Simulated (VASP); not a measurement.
# PaSb: single point with LDA

Crystal: PaSb.

```
Pa Sb
1.0
     3.70802    0.00000    0.00000
     0.00000    3.70802    0.00000
     0.00000    0.00000    9.34239
Pa Sb
2 2
Direct
  0.00000 0.50000 0.00000
  0.50000 0.00000 0.50000
  0.00000 0.00000 0.25000
  0.00000 0.00000 0.75000
```

* Program: VASP 6.6.1
* Task: single point
* Functional: LDA
* Potentials or basis: VASP PAW LDA potentials, release 64 (Pa, Sb)
* Cutoff: 520 eV
* k mesh: 4 × 4 × 4
* Occupations: gaussian, width 0.05 eV
* Spin: collinear spin
* Starting moments: [0.65, 0.65, 0.0, 0.0] μB

```
Pressure                                              : 0.3 GPa
Net moment                                            : 1.13 μB per cell
Site moments                                          : Pa +0.46; Sb -0.01 μB
Valence electrons inside the program's atomic spheres : Pa 10.60; Sb 2.61
```

Stress tensor (GPa, compression positive):
```
-0.02  0.00  0.00
 0.00 -0.02  0.00
 0.00  0.00  0.80
```

Levels at points of the mesh, in eV from the Fermi level:
Spin up:
```
           k point  band 17  band 18  band 19  band 20  band 21  band 22
(0.00, 0.00, 0.00)    -0.67    -0.30    -0.30    -0.03     0.12     0.27
(0.50, 0.00, 0.00)    -0.10    -0.08    -0.01     0.20     0.24     0.30
(0.50, 0.50, 0.00)    -0.76    -0.76    -0.71     0.05     0.24     0.32
(0.00, 0.00, 0.50)    -0.45    -0.45    -0.35    -0.35     0.16     0.16
(0.50, 0.00, 0.50)    -0.14    -0.11    -0.05     0.05     0.20     0.35
(0.50, 0.50, 0.50)    -0.36    -0.36     0.11     0.11     0.28     0.28
```
Spin down:
```tsv
k point	band 15	band 16	band 17	band 18	band 19	band 20	band 21	band 22
(0.00, 0.00, 0.00)	-1.09	-0.62	-0.62	-0.16	-0.16	0.14	0.29	0.40
(0.50, 0.00, 0.00)	-0.69	-0.12	0.04	0.14	0.21	0.38	0.41	0.53
(0.50, 0.50, 0.00)	-2.02	-0.68	-0.64	-0.64	-0.59	0.28	0.52	0.53
(0.00, 0.00, 0.50)	-0.50	-0.50	-0.32	-0.32	-0.23	-0.23	0.33	0.33
(0.50, 0.00, 0.50)	-0.72	-0.09	0.00	0.00	0.18	0.25	0.39	0.53
(0.50, 0.50, 0.50)	-1.78	-1.78	-0.25	-0.25	0.24	0.24	0.53	0.53
```

It took 2.9 min on 1 thread of Intel(R) Xeon(R) Platinum 8259CL CPU @ 2.50GHz (Skylake/Cascade Lake), on a shared host, peak memory 0.27 GiB.

Caveat: the k points lie up to 0.42 Å⁻¹ apart; spin-orbit coupling is left out, which moves the levels of the heavy elements.
